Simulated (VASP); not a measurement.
Input of a VASP 6.6.1 run:

INCAR

```
SYSTEM = PbS
  ALGO = Normal
  EDIFF = 1E-6
  ENCUT = 500
  GGA = PE
  GGA_COMPAT = .FALSE.
  ISIF = 2
  ISMEAR = 0
  LASPH = .TRUE.
  LCHARG = .FALSE.
  LREAL = .FALSE.
  LWAVE = .FALSE.
  NBANDS = 17
  NELM = 120
  PREC = Accurate
  SIGMA = 0.01
```

Contents of KPOINTS:

```
k-points
0
G
  6 6 6
  0 0 0
```

File POSCAR:

```
PbS
1.0
    0.0000000000      2.8896713359      2.8896713359
    2.8896713359      0.0000000000      2.8896713359
    2.8896713359      2.8896713359      0.0000000000
Pb S
1 1
Direct
    0.0000000000      0.0000000000      0.0000000000
    0.5000000000      0.5000000000      0.5000000000
```

Potentials or basis: VASP PAW PBE potentials, release 64 (Pb_d, S).

The run is started by

```bash
$ cat potpaw_PBE.64/Pb_d/POTCAR potpaw_PBE.64/S/POTCAR > POTCAR
$ mpirun -np 1 vasp_std > vasp.out
```

What does it give for the band gap on the k mesh?

0.04 eV.

What does it give for the pressure?

7.8 GPa.

Caveat: the cell stands under pressure; spin-orbit coupling is left out, which moves the levels of the heavy elements. A k mesh can miss the band edges.

A run of the PBE single point behind this (2 atoms in its input) took 12 s of wall time on one MPI rank of Intel Xeon (Emerald Rapids). The host was shared with other jobs, which can slow a run.
